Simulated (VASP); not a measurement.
# MgSe (Fm-3m) in VASP: further runs

Aim: see how the results for MgSe move with the level of theory and the settings. Levels: LDA, HSE06. Tasks: G0W0 quasiparticle levels.

Everything below comes from runs of VASP 6.6.1. Logs are shortened: lines on timing, memory, paths and dates and some standing lists are left out, and cuts for length are marked.

## (1) The cell of the first run

The structure is cubic, space group Fm-3m (No. 225). The conventional cell has a = 5.473 Å, b = 5.473 Å, c = 5.473 Å, α = 90.00°, β = 90.00°, γ = 90.00°. Mg (site symmetry m-3m) has 6 Se at 2.74 Å within 3.6 Å. Within 3.6 Å of Se (site symmetry m-3m) lie 6 Mg at 2.74 Å.

## (2) G0W0 quasiparticle levels, LDA

Contents of POSCAR:

```
MgSe
1.0
    0.0000000000      2.7362756103      2.7362756103
    2.7362756103      0.0000000000      2.7362756103
    2.7362756103      2.7362756103      0.0000000000
Mg Se
1 1
Direct
    0.0000000000      0.0000000000      0.0000000000
    0.5000000000      0.5000000000      0.5000000000
```

Contents of INCAR.step1:

```
PREC = Accurate
ENCUT = 500
EDIFF = 1E-8
ISMEAR = 0
SIGMA = 0.01
LREAL = F
LASPH = T
NELM = 60
ALGO = Normal
LWAVE = T
LCHARG = F
```

Contents of INCAR.step2:

```
PREC = Accurate
ENCUT = 500
EDIFF = 1E-8
ISMEAR = 0
SIGMA = 0.01
LREAL = F
LASPH = T
NELM = 1
ALGO = Exact
LWAVE = T
LCHARG = F
NBANDS = 34
LOPTICS = T
ISTART = 1
```

Contents of INCAR.step3:

```
PREC = Accurate
ENCUT = 500
EDIFF = 1E-8
ISMEAR = 0
SIGMA = 0.01
LREAL = F
LASPH = T
ALGO = EVGW0
LWAVE = F
LCHARG = F
NELMGW = 1
NBANDS = 34
ENCUTGW = 60
NOMEGA = 48
PRECFOCK = Fast
ISTART = 1
NBANDSGW = 12
```

Contents of KPOINTS:

```
Automatic mesh
0
Gamma
  4 4 4
```

Potentials or basis: VASP PAW LDA potentials, release 64 (Mg_GW, Se_GW).

The run is started by

```
$ cat potpaw_LDA.64/Mg_GW/POTCAR potpaw_LDA.64/Se_GW/POTCAR > POTCAR
$ cp INCAR.step1 INCAR
$ mpirun -np 1 vasp_std > vasp.out
$ cp INCAR.step2 INCAR
$ mpirun -np 1 vasp_std > vasp.out
$ cp INCAR.step3 INCAR
$ mpirun -np 1 vasp_std > vasp.out
```

OUTCAR:

```text
PREC = Accurate
   ENCUT = 500
   EDIFF = 1E-8
   ISMEAR = 0
   LREAL = F
   LASPH = T
   NELMGW = 1
   ENCUTGW = 60
   PRECFOCK = Fast
   ISTART = 1

 ion  position               nearest neighbor table
   1  0.000  0.000  0.000-
   2  0.500  0.500  0.500-

  LATTYP: Found a face centered cubic cell.
 ALAT       =     5.4725512206

  Lattice vectors:

 A1 = (   0.0000000000,   2.7362756103,   2.7362756103)
 A2 = (   2.7362756103,   0.0000000000,   2.7362756103)
 A3 = (   2.7362756103,   2.7362756103,   0.0000000000)

Analysis of symmetry for initial positions (statically):
=====================================================================
 Subroutine PRICEL returns:
 Original cell was already a primitive cell.

 Routine SETGRP: Setting up the symmetry group for a
 face centered cubic supercell.

 Subroutine GETGRP returns: Found 48 space group operations
 (whereof 48 operations were pure point group operations)
 out of a pool of 48 trial point group operations.

The static configuration has the point symmetry O_h .

Analysis of symmetry for dynamics (positions and initial velocities):
=====================================================================
 Subroutine PRICEL returns:
 Original cell was already a primitive cell.

 Routine SETGRP: Setting up the symmetry group for a
 face centered cubic supercell.

 Subroutine GETGRP returns: Found 48 space group operations
 (whereof 48 operations were pure point group operations)
 out of a pool of 48 trial point group operations.

The dynamic configuration has the point symmetry O_h .

 Subroutine INISYM returns: Found 48 space group operations
 (whereof 48 operations are pure point group operations),
 and found     1 'primitive' translations

----------------------------------------------------------------------------------------

                                     Primitive cell

  volume of cell :      40.9741

  direct lattice vectors                    reciprocal lattice vectors
     0.000000000  2.736275610  2.736275610    -0.182730131  0.182730131  0.182730131
     2.736275610  0.000000000  2.736275610     0.182730131 -0.182730131  0.182730131
     2.736275610  2.736275610  0.000000000     0.182730131  0.182730131 -0.182730131

  length of vectors
     3.869678078  3.869678078  3.869678078     0.316497871  0.316497871  0.316497871

  position of ions in fractional coordinates (direct lattice)
     0.000000000  0.000000000  0.000000000
     0.500000000  0.500000000  0.500000000

  ion indices of the primitive-cell ions
   primitive index   ion index
                 1           1
                 2           2

----------------------------------------------------------------------------------------

 KPOINTS: Automatic mesh

Automatic generation of k-mesh.
 Grid dimensions read from file:
 generate k-points for:    4    4    4

 Generating k-lattice:

  Cartesian coordinates                     Fractional coordinates (reciprocal lattice)
    -0.045682533  0.045682533  0.045682533     0.250000000  0.000000000  0.000000000
     0.045682533 -0.045682533  0.045682533     0.000000000  0.250000000  0.000000000
     0.045682533  0.045682533 -0.045682533     0.000000000  0.000000000  0.250000000

  Length of vectors
     0.079124468  0.079124468  0.079124468

  Shift w.r.t. Gamma in fractional coordinates (k-lattice)
     0.000000000  0.000000000  0.000000000

 Subroutine IBZKPT returns following result:
 ===========================================

 Found      8 irreducible k-points:

 Following reciprocal coordinates:
            Coordinates               Weight
  0.000000  0.000000  0.000000      1.000000
  0.250000  0.000000  0.000000      8.000000
  0.500000  0.000000  0.000000      4.000000
  0.250000  0.250000  0.000000      6.000000
  0.500000  0.250000  0.000000     24.000000
 -0.250000  0.250000  0.000000     12.000000
  0.500000  0.500000  0.000000      3.000000
 -0.250000  0.500000  0.250000      6.000000
   k-points           NKPTS =      8   k-points in BZ     NKDIM =     64   number of bands    NBANDS=     34
   number of dos      NEDOS =    301   number of ions     NIONS =      2
   total plane-waves  NPLWV =  21952
   dimension x,y,z NGX =    28 NGY =   28 NGZ =   28
   dimension x,y,z NGXF=    56 NGYF=   56 NGZF=   56
   ions per type =               1   1
   NGX,Y,Z   is equivalent  to a cutoff of  12.03, 12.03, 12.03 a.u.
   NGXF,Y,Z  is equivalent  to a cutoff of  24.06, 24.06, 24.06 a.u.
 SYSTEM =  unknown system
   PREC   = accura    normal or accurate (medium, high low for compatibility)
   ISTART =      1    job   : 0-new  1-cont  2-samecut
   ICHARG =      0    charge: 1-file 2-atom 10-const
   ISPIN  =      1    spin polarized calculation?
   LNONCOLLINEAR =      F non collinear calculations
   LSORBIT =      F    spin-orbit coupling
   LASPH  =      T    aspherical Exc in radial PAW
   ENCUT  =  500.0 eV  36.75 Ry    6.06 a.u.   7.06  7.06  7.06*2*pi/ulx,y,z
   NELM   =     60;   NELMIN=  2; NELMDL=  0     # of ELM steps
   EDIFF  = 0.1E-07   stopping-criterion for ELM
   LREAL  =      F    real-space projection
   EDIFFG = 0.1E-06   stopping-criterion for IOM
   NSW    =      0    number of steps for IOM
   IBRION =     -1    ionic relax: 0-MD 1-quasi-New 2-CG
   NFREE  =      0    steps in history (QN), initial steepest desc. (CG)
   ISIF   =      0    stress and relaxation
   ISYM   =      3    0-nonsym 1-usesym 2-fastsym
   POTIM  = 0.5000    time-step for ionic-motion
   TEBEG  =    0.0;   TEEND  =   0.0 temperature during run
   PSTRESS=    0.0 pullay stress
   NELECT =       8.0000    total number of electrons
   NUPDOWN=      -1.0000    fix difference up-down
   EMIN   =  10.00;   EMAX   =-10.00  energy-range for DOS
   EFERMI =   0.00;   METHOD = LEGACY
   ISMEAR =     0;   SIGMA  =   0.01  broadening in eV -4-tet -1-fermi 0-gaus
   EFERMI_NEDOS =   21; number of points for ismear=-14 and -15
   IALGO  =     38    algorithm
   IMIX   =      4    mixing-type and parameters
     AMIX     =   0.40;   BMIX     =  1.00
     AMIX_MAG =   1.60;   BMIX_MAG =  1.00
  volume/ion in A,a.u.               =      20.49       138.25
  Fermi-wavevector in a.u.,A,eV,Ry     =   0.949733  1.794736 12.272364  0.901993
  Thomas-Fermi vector in A             =   2.078044
   LORBIT       =      0    0 simple, 1 ext, 2 COOP (PROOUT), +10 PAW based schemes
   GGA     = CA    functional components
   LHFCALC =     T    Hartree Fock is set to
   PRECFOCK=fast      Normal, Fast or Accurate (Low or Medium for compatibility)
   ENCUT4O =  -1.0   cutoff for four orbital integrals eV
   NKREDX  =     1    reduce k-point grid by
   NKREDY  =     1    reduce k-point grid by
   NKREDZ  =     1    reduce k-point grid by
   AEXX    =    1.0000 exact exchange contribution
   HFSCREEN=    0.0000 screening length (either q_TF or 0.3 A-1)
   HFSCREENC=   0.0000 screening length for correlation (either q_TF or 0.3 A-1)
   ENCUTFOCK=  -1.0 apply spherical cutoff to Coloumb kernel
   IVDW    =     0    specifies the selected vdW correction
   LEPSILON=     F    determine dielectric tensor
   LRPA    =     F    only Hartree local field effects (RPA)
   LRPAFORCE           =     F    calculate RPA forces
   ENCUTGW             =  60.0    cutoff for response function in eV
   ENCUTGWSOFT         =  48.0    soft cutoff for Coulomb kernel in GW response function in eV
   ENCUTLF             =  -1.0    cutoff for local field effects
   NELMGW              =     1    number of iterations in solving QP/BSE equation
   NELMHF              =     1    number of iterations in the inner HF iteration
   NKREDLFX            =     1    NKREDLFY  =   1   NKREDLFZ  =   1
 non-spin polarized calculation
 Gauss-broadening in eV      SIGMA  =   0.01
  energy-cutoff  :      500.00
  volume of cell :       40.97
 maximum number of plane-waves:      1056
  NGX = 16; NGY = 16; NGZ = 16
   NGX = 15   NGY = 15   NGZ = 15
 maximum number of plane-waves:        51
 NGX is ok and might be reduce to    10

 QP shifts <psi_nk| G(iteration)W_0 |psi_nk>: iteration 1
 for sc-GW calculations column KS-energies equals QP-energies in previous step
 and V_xc(KS)=  KS-energies - (<T + V_ion + V_H > + <T+V_H+V_ion>^1  + <V_x>^1)

 k-point   1 :       0.0000    0.0000    0.0000
  band No.  KS-energies  QP-energies   sigma(KS)   V_xc(KS)     V^pw_x(r,r')   Z            occupation Imag(sigma)

      1      -9.8015     -10.0223     -12.5472     -12.2287     -19.6444       0.6932       2.0000       1.3760
      2       3.1030       3.0014     -12.4537     -12.3228     -14.7247       0.7757       2.0000       0.0846
      3       3.1030       3.0014     -12.4537     -12.3228     -14.7247       0.7757       2.0000       0.0846
      4       3.1030       3.0014     -12.4537     -12.3228     -14.7247       0.7757       2.0000       0.0846
      5       5.3886       6.4983      -8.4721      -9.8796      -5.1032       0.7884       0.0000      -0.0798
      6      10.4388      11.2219      -7.7944      -8.8038      -3.7528       0.7757       0.0000      -0.1278
      7      10.4388      11.2219      -7.7944      -8.8038      -3.7528       0.7757       0.0000      -0.1278
      8      10.4388      11.2219      -7.7944      -8.8038      -3.7528       0.7757       0.0000      -0.1278
      9      12.9953      13.9839      -8.3202      -9.6191      -3.9863       0.7611       0.0000      -0.2185
     10      12.9953      13.9839      -8.3202      -9.6191      -3.9863       0.7611       0.0000      -0.2185
     11      13.9375      14.3586      -6.9047      -7.4642      -1.8247       0.7525       0.0000      -0.3135
     12      13.9852      14.9371      -7.4714      -8.7655      -2.1742       0.7356       0.0000      -0.3972

 k-point   2 :       0.2500    0.0000    0.0000
  band No.  KS-energies  QP-energies   sigma(KS)   V_xc(KS)     V^pw_x(r,r')   Z            occupation Imag(sigma)
[... 97 lines left out ...]
      1      -8.3504      -8.3134     -13.1395     -13.1920     -19.9629       0.7033       2.0000       1.1170
      2      -0.2008      -0.6216     -11.1603     -10.5905     -14.0620       0.7385       2.0000       0.1506
      3      -0.2008      -0.6216     -11.1603     -10.5905     -14.0620       0.7385       2.0000       0.1506
      4       0.5296       0.2557     -11.0109     -10.6464     -13.5048       0.7516       2.0000       0.1188
      5       7.4510       8.4733      -8.8594     -10.1804      -5.4740       0.7739       0.0000      -0.0985
      6       9.8555      10.8094      -7.8122      -9.0620      -3.5274       0.7633       0.0000      -0.1569
      7      10.5692      11.4033      -8.3610      -9.4457      -4.2771       0.7690       0.0000      -0.1469
      8      10.5692      11.4033      -8.3610      -9.4457      -4.2771       0.7690       0.0000      -0.1469
      9      15.8663      16.9227      -8.3249      -9.7437      -2.8726       0.7446       0.0000      -0.5916
     10      15.8663      16.9227      -8.3249      -9.7437      -2.8726       0.7446       0.0000      -0.5916
     11      17.6470      18.8485      -8.4243      -9.9953      -3.2526       0.7648       0.0000      -0.6281
     12      19.4080      20.4449      -9.0838     -10.4503      -3.9312       0.7588       0.0000      -0.6745
```

It took 36 s on 1 thread of Intel Xeon 6975P-C, shared host; peak memory 0.37 GiB.

Results:

```
Band gap on the k mesh, mean-field level : 1.59 eV, indirect (least direct gap 2.29 eV)
Quasiparticle gap                        : 2.58 eV
Least direct quasiparticle gap           : 3.50 eV
```

Caveat: the k points lie up to 0.50 Å⁻¹ apart; bands, screening cutoff and mesh are small and nothing is extrapolated, so the quasiparticle values aren't converged. A k mesh can miss the band edges.

(Part 1 of 3 ends here.)
